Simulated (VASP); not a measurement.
Here is a VASP 6.6.1 calculation.

INCAR

```
PREC = Accurate ; ENCUT = 400
EDIFF = 1E-6 ; ISMEAR = 0
SIGMA = 0.05 ; LREAL = False
LASPH = True ; NELM = 120
ALGO = Normal ; ISIF = 2
LWAVE = False ; LCHARG = False
LDIPOL = True ; IDIPOL = 3
DIPOL = 0.5 0.5 0.500 ; GGA = PE
NBANDS = 18 ; GGA_COMPAT = False
NELMDL = -8
```

KPOINTS

```
Automatic mesh
0
Gamma
  6 6 1
```

The input POSCAR:

```
TaSe2
1.0
    3.4712381460      0.0000000000      0.0000000000
   -1.7356190730      3.0061804170      0.0000000000
    0.0000000000      0.0000000000     26.7035204260
Se Ta
2 1
Direct
    0.6666666667      0.3333333333      0.4372412296
    0.6666666667      0.3333333333      0.5627587704
    0.3333333333      0.6666666667      0.4999963287
```

Potentials or basis: VASP PAW PBE potentials, release 64 (Se, Ta_pv).

Run with:

```console
$ cat potpaw_PBE.64/Se/POTCAR potpaw_PBE.64/Ta_pv/POTCAR > POTCAR
$ mpirun -np 1 vasp_std > vasp.out
```

Problem. What does it give for the band gap on the k mesh?

Solution. Zero (an odd number of electrons rules out a gap without spin polarisation).

Problem. Estimate the largest force.

Solution. 0.047 eV/Å.

Forces in eV/Å, atoms in the order of the input:
```
Se   0.000  0.000 -0.047
Se   0.000  0.000  0.047
Ta   0.000  0.000  0.000
```

Caveat: spin-orbit coupling is left out, which moves the levels of the heavy elements; an odd number of electrons without spin polarisation forces a metal; a magnetic or distorted state may lie lower.

The PBE single point behind this (3 atoms in its input) took 33 s (wall time) on one MPI rank of Intel Xeon 8481C. The host was shared with other jobs.
